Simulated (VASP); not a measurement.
# ReF3 in VASP: a series of runs

Runs on ReF3. Level: PBEsol. Tasks: single point.

All numbers are computed with VASP 6.6.1; they aren't measurements. Logs are shortened: lines on timing, memory, paths and dates and some standing lists are left out, and cuts for length are marked.

## (1) The cell of the first run

The structure is cubic, space group Pm-3m (No. 221). The conventional cell has a = 4.048 Å, b = 4.048 Å, c = 4.048 Å, α = 90.00°, β = 90.00°, γ = 90.00°. Re (site symmetry m-3m) has 6 F at 2.02 Å within 2.7 Å. Within 2.7 Å of F (site symmetry 4/mmm) lie 2 Re at 2.02 Å.

## (2) Single point, PBEsol, collinear spin (16.58 Å³/atom)

INCAR

```
ALGO = Normal
EDIFF = 1E-6
ENCUT = 520
GGA = PS
ISIF = 2
ISMEAR = 0
ISPIN = 2
LASPH = T
LCHARG = F
LMAXMIX = 4
LORBIT = 11
LREAL = F
LWAVE = F
MAGMOM = 1.07 0 0 0
NBANDS = 26
NELM = 150
PREC = Accurate
SIGMA = 0.05
```

KPOINTS

```
k-points
0
Gamma
  8 8 8
```

POSCAR

```
ReF3
1.0
    4.0476022547      0.0000000000      0.0000000000
    0.0000000000      4.0476022547      0.0000000000
    0.0000000000      0.0000000000      4.0476022547
Re F
1 3
Direct
    0.0000000000      0.0000000000      0.0000000000
    0.5000000000      0.0000000000      0.0000000000
    0.0000000000      0.0000000000      0.5000000000
    0.0000000000      0.5000000000      0.0000000000
```

Potentials or basis: VASP PAW PBE potentials, release 64 (Re, F).

Started as:

```
> cat potpaw_PBE.64/Re/POTCAR potpaw_PBE.64/F/POTCAR > POTCAR
> mpirun -np 1 vasp_std > vasp.out
```

OUTCAR:

```text
EDIFF = 1E-6
   ENCUT = 520
   GGA = PS
   ISIF = 2
   ISMEAR = 0
   ISPIN = 2
   LASPH = T
   LORBIT = 11
   LREAL = F
   NELM = 150
   PREC = Accurate

 ion  position               nearest neighbor table
   1  0.000  0.000  0.000-   2 2.02   3 2.02   4 2.02   3 2.02   4 2.02   2 2.02
   2  0.500  0.000  0.000-   1 2.02   1 2.02
   3  0.000  0.000  0.500-   1 2.02   1 2.02
   4  0.000  0.500  0.000-   1 2.02   1 2.02

  LATTYP: Found a simple cubic cell.
 ALAT       =     4.0476022547

  Lattice vectors:

 A1 = (   4.0476022547,   0.0000000000,   0.0000000000)
 A2 = (   0.0000000000,   4.0476022547,   0.0000000000)
 A3 = (   0.0000000000,   0.0000000000,   4.0476022547)

Analysis of symmetry for initial positions (statically):
=====================================================================
 Subroutine PRICEL returns:
 Original cell was already a primitive cell.

 Routine SETGRP: Setting up the symmetry group for a
 simple cubic supercell.

 Subroutine GETGRP returns: Found 48 space group operations
 (whereof 48 operations were pure point group operations)
 out of a pool of 48 trial point group operations.

The static configuration has the point symmetry O_h .

Analysis of symmetry for dynamics (positions and initial velocities):
=====================================================================
 Subroutine PRICEL returns:
 Original cell was already a primitive cell.

 Routine SETGRP: Setting up the symmetry group for a
 simple cubic supercell.

 Subroutine GETGRP returns: Found 48 space group operations
 (whereof 48 operations were pure point group operations)
 out of a pool of 48 trial point group operations.

The dynamic configuration has the point symmetry O_h .

Analysis of structural, dynamic, and magnetic symmetry:
=====================================================================
 Subroutine PRICEL returns:
 Original cell was already a primitive cell.

 Routine SETGRP: Setting up the symmetry group for a
 simple cubic supercell.

 Subroutine GETGRP returns: Found 48 space group operations
 (whereof 48 operations were pure point group operations)
 out of a pool of 48 trial point group operations.

The overall configuration has the point symmetry O_h .

 Subroutine INISYM returns: Found 48 space group operations
 (whereof 48 operations are pure point group operations),
 and found     1 'primitive' translations

[... 122 lines left out ...]
   LORBIT       =     11    0 simple, 1 ext, 2 COOP (PROOUT), +10 PAW based schemes
   GGA     = PS    functional components
   LHFCALC =     F    Hartree Fock is set to
   AEXX    =    0.0000 exact exchange contribution
   IVDW    =     0    specifies the selected vdW correction
   LEPSILON=     F    determine dielectric tensor
   LRPA    =     F    only Hartree local field effects (RPA)
 spin polarized calculation
 Gauss-broadening in eV      SIGMA  =   0.05
  energy-cutoff  :      520.00
  volume of cell :       66.31
 maximum number of plane-waves:      1806
   NGX = 15   NGY = 15   NGZ = 15

 number of electron      27.9999957 magnetization       2.0057735

 Free energy of the ion-electron system (eV)
  ---------------------------------------------------
  ext. energy  EPLUGINS =         0.00000000
  ---------------------------------------------------
  free energy    TOTEN  =       -24.51450289 eV

  energy without entropy =      -24.51288578  energy(sigma->0) =      -24.51369433

 E-fermi :   1.9790     XC(G=0):  -8.5945

 val. band max:        1.9506622923   @ k =   0.5000   0.5000   0.5000
 cond. band min:       1.9942515703   @ k =   0.0000   0.0000   0.0000
 fundamental gap:      0.0435892779
 Fermi energy:         1.9790138402

 spin component 1

 k-point     1 :       0.0000    0.0000    0.0000
  band No.  band energies     occupation
      1     -24.3800      1.00000
      2     -23.9919      1.00000
      3     -23.9918      1.00000
      4      -6.3772      1.00000
      5      -6.3772      1.00000
      6      -6.3772      1.00000
[... 685 lines left out ...]
     25      15.2720      0.00000
     26      17.7443      0.00000

 [... further k-points ...]

 spin component 2

 k-point     1 :       0.0000    0.0000    0.0000
  band No.  band energies     occupation
      1     -24.1995      1.00000
      2     -23.8133      1.00000
      3     -23.8132      1.00000
      4      -6.2545      1.00000
      5      -6.2545      1.00000
      6      -6.2545      1.00000
[... 685 lines left out ...]
     25      15.5718      0.00000
     26      17.8786      0.00000

 [... further k-points ...]

------------------------ aborting loop because EDIFF is reached ----------------------------------------

  FORCE on cell =-STRESS in cart. coord.  units (eV):
  Direction    XX          YY          ZZ          XY          YZ          ZX
  --------------------------------------------------------------------------------------
  -------------------------------------------------------------------------------------
  Total       -0.4596263     -0.4596263     -0.4596263      0.0000000      0.0000000     -0.0000000
  in kB      -11.1050862    -11.1050862    -11.1050862      0.0000000      0.0000000     -0.0000000
  external PRESSURE =     -11.1050862 kB  Pullay stress =       0.0000000 kB

 VOLUME and BASIS-vectors are now :
 -----------------------------------------------------------------------------
  energy-cutoff  :      520.00
  volume of cell :       66.31
      direct lattice vectors                 reciprocal lattice vectors
     4.047602255  0.000000000  0.000000000     0.247059849  0.000000000  0.000000000
     0.000000000  4.047602255  0.000000000     0.000000000  0.247059849  0.000000000
     0.000000000  0.000000000  4.047602255     0.000000000  0.000000000  0.247059849

 POSITION                                       TOTAL-FORCE (eV/Angst)
 -----------------------------------------------------------------------------------
      0.00000      0.00000      0.00000         0.000000      0.000000      0.000000
      2.02380      0.00000      0.00000         0.000000      0.000000      0.000000
      0.00000      0.00000      2.02380         0.000000      0.000000      0.000000
      0.00000      2.02380      0.00000         0.000000      0.000000      0.000000
 -----------------------------------------------------------------------------------
    total drift:                                0.000000      0.000000      0.000000

  FREE ENERGIE OF THE ION-ELECTRON SYSTEM (eV)
  ---------------------------------------------------
  free  energy   TOTEN  =       -24.5145028854 eV

  energy  without entropy=      -24.5128857798  energy(sigma->0) =      -24.51369433

 total charge

# of ion       s       p       d       tot
------------------------------------------
    1        0.357   0.469   4.741   5.566
    2        1.724   4.359   0.000   6.084
    3        1.724   4.359   0.000   6.084
    4        1.724   4.359   0.000   6.084
--------------------------------------------------
tot          5.530  13.547   4.741  23.818

 magnetization (x)

# of ion       s       p       d       tot
------------------------------------------
    1        0.009   0.007   1.665   1.681
    2        0.000   0.086   0.000   0.086
    3        0.000   0.086   0.000   0.086
    4        0.000   0.086   0.000   0.086
--------------------------------------------------
tot          0.010   0.265   1.665   1.940
```

It took 55 s on 1 thread of Intel Xeon 6975P-C (Granite Rapids), shared host; peak memory 0.24 GiB.

What came out:

```
Free energy                                           : -24.5145 eV
Pressure                                              : -1.1 GPa
Band gap on the k mesh                                : zero (filled and empty bands overlap)
Net moment                                            : 2.01 μB per cell
Site moments                                          : Re +1.68; F +0.09 μB
Valence electrons inside the program's atomic spheres : Re 5.57; F 6.08
```

Levels at points of the mesh, in eV from the Fermi level:
Spin up:
```tsv
k point	band 13	band 14	band 15	band 16	band 17	band 18
(0.00, 0.00, 0.00)	-2.42	-2.42	-2.42	0.02	0.02	1.10
(0.50, 0.00, 0.00)	-2.39	-1.00	-1.00	0.04	1.35	4.67
(0.50, 0.50, 0.00)	-0.98	-0.98	-0.05	0.72	4.37	6.76
(0.50, 0.50, 0.50)	-0.03	-0.03	-0.03	4.38	4.38	6.41
```
Spin down:
| k point | band 9 | band 10 | band 11 | band 12 | band 13 | band 14 | band 15 | band 16 | band 17 | band 18 |
| --- | --- | --- | --- | --- | --- | --- | --- | --- | --- | --- |
| (0.00, 0.00, 0.00) | -6.54 | -6.42 | -6.42 | -6.42 | -1.08 | -1.08 | -1.08 | 0.80 | 0.80 | 1.48 |
| (0.50, 0.00, 0.00) | -7.06 | -6.53 | -6.48 | -6.48 | -1.04 | 0.23 | 0.23 | 0.83 | 2.07 | 4.80 |
| (0.50, 0.50, 0.00) | -7.19 | -6.77 | -6.77 | -5.86 | 0.26 | 0.26 | 1.18 | 1.51 | 5.01 | 6.88 |
| (0.50, 0.50, 0.50) | -8.34 | -5.85 | -5.85 | -5.85 | 1.22 | 1.22 | 1.22 | 5.02 | 5.02 | 6.50 |

Caveat: the PAW data sets were made with another functional, which shifts forces and pressure a little; spin-orbit coupling is left out, which moves the levels of the heavy elements.

## (3) Single point, PBEsol, collinear spin (16.90 Å³/atom)

This run uses another cell than the first one, of 16.90 Å³/atom.

INCAR

```
PREC     = Accurate       # precision mode
ENCUT    = 520            # plane-wave cutoff, eV
EDIFF    = 1E-7           # SCF threshold, eV
ISMEAR   = 0              # smearing method
SIGMA    = 0.05           # smearing width, eV
LREAL    = False          # projectors in reciprocal space
LASPH    = True           # aspherical terms in the spheres
NELM     = 150            # most SCF steps
ALGO     = Normal         # electronic algorithm
ISIF     = 2              # what is computed and relaxed
LWAVE    = False          # write WAVECAR
LCHARG   = True           # write CHGCAR
ISPIN    = 2              # spin polarisation
MAGMOM   = 1.11 0 0 0     # initial moments
LORBIT   = 11             # projections on sites
LMAXMIX  = 4              # l up to which the mixer works
GGA      = PS             # functional
LELF     = True           # ELF
LVHAR    = True         
NBANDS   = 26             # bands
```

KPOINTS

```
regular mesh
0
Gamma
  8 8 8
```

POSCAR

```
ReF3
1.0
    4.0738861227      0.0000000000      0.0000000000
    0.0000000000      4.0738861227      0.0000000000
    0.0000000000      0.0000000000      4.0738861227
Re F
1 3
Direct
    0.0000000000      0.0000000000      0.0000000000
    0.5000000000      0.0000000000      0.0000000000
    0.0000000000      0.0000000000      0.5000000000
    0.0000000000      0.5000000000      0.0000000000
```

Potentials or basis: VASP PAW PBE potentials, release 64 (Re, F).

Started as:

```
> cat potpaw_PBE.64/Re/POTCAR potpaw_PBE.64/F/POTCAR > POTCAR
> mpirun -np 1 vasp_std > vasp.out
```

OUTCAR:

```text
PREC = Accurate
   ENCUT = 520
   EDIFF = 1E-7
   ISMEAR = 0
   LREAL = False
   LASPH = True
   NELM = 150
   ISIF = 2
   ISPIN = 2
   LORBIT = 11
   GGA = PS

 ion  position               nearest neighbor table
   1  0.000  0.000  0.000-   2 2.04   3 2.04   4 2.04   3 2.04   4 2.04   2 2.04
   2  0.500  0.000  0.000-   1 2.04   1 2.04
   3  0.000  0.000  0.500-   1 2.04   1 2.04
   4  0.000  0.500  0.000-   1 2.04   1 2.04

  LATTYP: Found a simple cubic cell.
 ALAT       =     4.0738861227

  Lattice vectors:

 A1 = (   4.0738861227,   0.0000000000,   0.0000000000)
 A2 = (   0.0000000000,   4.0738861227,   0.0000000000)
 A3 = (   0.0000000000,   0.0000000000,   4.0738861227)

Analysis of symmetry for initial positions (statically):
=====================================================================
 Subroutine PRICEL returns:
 Original cell was already a primitive cell.

 Routine SETGRP: Setting up the symmetry group for a
 simple cubic supercell.

 Subroutine GETGRP returns: Found 48 space group operations
 (whereof 48 operations were pure point group operations)
 out of a pool of 48 trial point group operations.

The static configuration has the point symmetry O_h .

Analysis of symmetry for dynamics (positions and initial velocities):
=====================================================================
 Subroutine PRICEL returns:
 Original cell was already a primitive cell.

 Routine SETGRP: Setting up the symmetry group for a
 simple cubic supercell.

 Subroutine GETGRP returns: Found 48 space group operations
 (whereof 48 operations were pure point group operations)
 out of a pool of 48 trial point group operations.

The dynamic configuration has the point symmetry O_h .

Analysis of structural, dynamic, and magnetic symmetry:
=====================================================================
 Subroutine PRICEL returns:
[... 159 lines left out ...]
  energy without entropy =      -24.49863369  energy(sigma->0) =      -24.49912532

 E-fermi :   1.7244     XC(G=0):  -8.5067

 val. band max:        1.7168763150   @ k =   0.1250   0.0000   0.0000
 cond. band min:       1.7257483220   @ k =   0.2500   0.0000   0.0000
 fundamental gap:      0.0088720069
 Fermi energy:         1.7243752160

 spin component 1

 k-point     1 :       0.0000    0.0000    0.0000
  band No.  band energies     occupation
      1     -24.4102      1.00000
      2     -24.0343      1.00000
      3     -24.0342      1.00000
      4      -6.4487      1.00000
      5      -6.4487      1.00000
      6      -6.4487      1.00000
[... 685 lines left out ...]
     25      15.0056      0.00000
     26      17.4818      0.00000

 [... further k-points ...]

 spin component 2

 k-point     1 :       0.0000    0.0000    0.0000
  band No.  band energies     occupation
      1     -24.2321      1.00000
      2     -23.8581      1.00000
      3     -23.8581      1.00000
      4      -6.3290      1.00000
      5      -6.3290      1.00000
      6      -6.3290      1.00000
[... 685 lines left out ...]
     25      15.3086      0.00000
     26      17.6159      0.00000

 [... further k-points ...]

------------------------ aborting loop because EDIFF is reached ----------------------------------------

  FORCE on cell =-STRESS in cart. coord.  units (eV):
  Direction    XX          YY          ZZ          XY          YZ          ZX
  --------------------------------------------------------------------------------------
  -------------------------------------------------------------------------------------
  Total       -1.3947948     -1.3947948     -1.3947948     -0.0000000      0.0000000     -0.0000000
  in kB      -33.0517346    -33.0517346    -33.0517346     -0.0000000      0.0000000     -0.0000000
  external PRESSURE =     -33.0517346 kB  Pullay stress =       0.0000000 kB

 VOLUME and BASIS-vectors are now :
 -----------------------------------------------------------------------------
  energy-cutoff  :      520.00
  volume of cell :       67.61
      direct lattice vectors                 reciprocal lattice vectors
     4.073886123  0.000000000  0.000000000     0.245465870  0.000000000  0.000000000
     0.000000000  4.073886123  0.000000000     0.000000000  0.245465870  0.000000000
     0.000000000  0.000000000  4.073886123     0.000000000  0.000000000  0.245465870

 POSITION                                       TOTAL-FORCE (eV/Angst)
 -----------------------------------------------------------------------------------
      0.00000      0.00000      0.00000         0.000000      0.000000      0.000000
      2.03694      0.00000      0.00000         0.000000      0.000000      0.000000
      0.00000      0.00000      2.03694         0.000000      0.000000      0.000000
      0.00000      2.03694      0.00000         0.000000      0.000000      0.000000
 -----------------------------------------------------------------------------------
    total drift:                                0.000000      0.000000      0.000000

  FREE ENERGIE OF THE ION-ELECTRON SYSTEM (eV)
  ---------------------------------------------------
  free  energy   TOTEN  =       -24.4996169372 eV

  energy  without entropy=      -24.4986336944  energy(sigma->0) =      -24.49912532

 total charge

# of ion       s       p       d       tot
------------------------------------------
    1        0.348   0.449   4.708   5.505
    2        1.724   4.353   0.000   6.078
    3        1.724   4.353   0.000   6.078
    4        1.724   4.353   0.000   6.078
--------------------------------------------------
tot          5.521  13.509   4.708  23.738

 magnetization (x)

# of ion       s       p       d       tot
------------------------------------------
    1        0.010   0.007   1.689   1.706
    2        0.000   0.085   0.000   0.085
    3        0.000   0.085   0.000   0.085
    4        0.000   0.085   0.000   0.085
--------------------------------------------------
tot          0.010   0.261   1.689   1.961
```

OSZICAR:

```text
N       E                     dE             d eps       ncg     rms          rms(c)
DAV:   1     0.146179438988E+03    0.14618E+03   -0.14668E+04  5762   0.107E+03
DAV:   2    -0.194595822942E+02   -0.16564E+03   -0.15668E+03  5942   0.349E+02
DAV:   3    -0.265575970581E+02   -0.70980E+01   -0.70381E+01  5806   0.720E+01
DAV:   4    -0.265978258734E+02   -0.40229E-01   -0.40188E-01  5192   0.417E+00
DAV:   5    -0.265990446402E+02   -0.12188E-02   -0.12187E-02  5528   0.644E-01    0.328E+01
DAV:   6    -0.245473992494E+02    0.20516E+01   -0.56086E+00  5640   0.336E+01    0.164E+01
DAV:   7    -0.244865597831E+02    0.60839E-01   -0.30602E-01  5326   0.401E+00    0.785E+00
DAV:   8    -0.244959386637E+02   -0.93789E-02   -0.57313E-02  5534   0.367E+00    0.979E-01
DAV:   9    -0.244997340871E+02   -0.37954E-02   -0.59039E-03  5460   0.615E-01    0.308E-01
DAV:  10    -0.244992889018E+02    0.44519E-03   -0.21150E-03  5412   0.839E-01    0.178E-01
DAV:  11    -0.244995649538E+02   -0.27605E-03   -0.20424E-04  5116   0.161E-01    0.581E-02
DAV:  12    -0.244996010174E+02   -0.36064E-04   -0.11993E-05  5040   0.294E-02    0.259E-02
DAV:  13    -0.244996156960E+02   -0.14679E-04   -0.92159E-06  4520   0.225E-02    0.114E-02
DAV:  14    -0.244996169383E+02   -0.12423E-05   -0.24918E-06  4998   0.197E-02    0.552E-03
DAV:  15    -0.244996169372E+02    0.10427E-08   -0.24970E-07  4316   0.522E-03
   1 F= -.24499617E+02 E0= -.24499125E+02  d E =-.983243E-03  mag=     2.0308
```

stdout:

```text
POSCAR found type information on POSCAR ReF
 POSCAR found :  2 types and       4 ions
 scaLAPACK will be used
 -----------------------------------------------------------------------------
|                                                                             |
|                                                                             |
|     You enforced a specific xc type in the INCAR file but a different       |
|     I HOPE YOU KNOW WHAT YOU ARE DOING!                                     |
|                                                                             |
 -----------------------------------------------------------------------------

 LDA part: xc-table for (Slater+PW92), standard interpolation
 POSCAR, INCAR and KPOINTS ok, starting setup
 FFT: planning ... GRIDC
 FFT: planning ... GRID_SOFT
 FFT: planning ... GRID
 WAVECAR not read
 entering main loop
```

Wall time 59 s (1 thread of Intel Xeon 6975P-C (Granite Rapids), shared host); peak memory 0.24 GiB.

What came out:

- Free energy: -24.4996 eV
- Pressure: -3.3 GPa
- Band gap on the k mesh: zero (filled and empty bands overlap)
- Net moment: 2.03 μB per cell
- Site moments: Re +1.71; F +0.09 μB
- Valence electrons inside the program's atomic spheres: Re 5.50; F 6.08

Levels at points of the mesh, in eV from the Fermi level:
Spin up:
```
           k point  band 11  band 12  band 13  band 14  band 15  band 16  band 17  band 18  band 19  band 20
(0.00, 0.00, 0.00)    -6.46    -6.46    -2.34    -2.34    -2.34    -0.01    -0.01     1.15     7.65    10.63
(0.50, 0.00, 0.00)    -6.50    -6.50    -2.31    -0.97    -0.97     0.01     1.29     4.77     5.13    10.20
(0.50, 0.50, 0.00)    -6.80    -5.92    -0.95    -0.95    -0.05     0.67     4.25     6.80     6.80     6.87
(0.50, 0.50, 0.50)    -5.92    -5.92    -0.03    -0.03    -0.03     4.26     4.26     6.56     8.27     8.27
```
Spin down:
```tsv
k point	band 11	band 12	band 13	band 14	band 15	band 16
(0.00, 0.00, 0.00)	-6.23	-6.23	-0.98	-0.98	-0.98	0.80
(0.50, 0.00, 0.00)	-6.29	-6.29	-0.94	0.28	0.28	0.83
(0.50, 0.50, 0.00)	-6.58	-5.69	0.31	0.31	1.20	1.48
(0.50, 0.50, 0.50)	-5.69	-5.69	1.23	1.23	1.23	4.91
```

Caveat: the cell stands under tension; the PAW data sets were made with another functional, which shifts forces and pressure a little; spin-orbit coupling is left out, which moves the levels of the heavy elements.

(Continued in part 2 of 2.)

The gap in the log of VASP goes by the Fermi energy; the results here count the filled bands.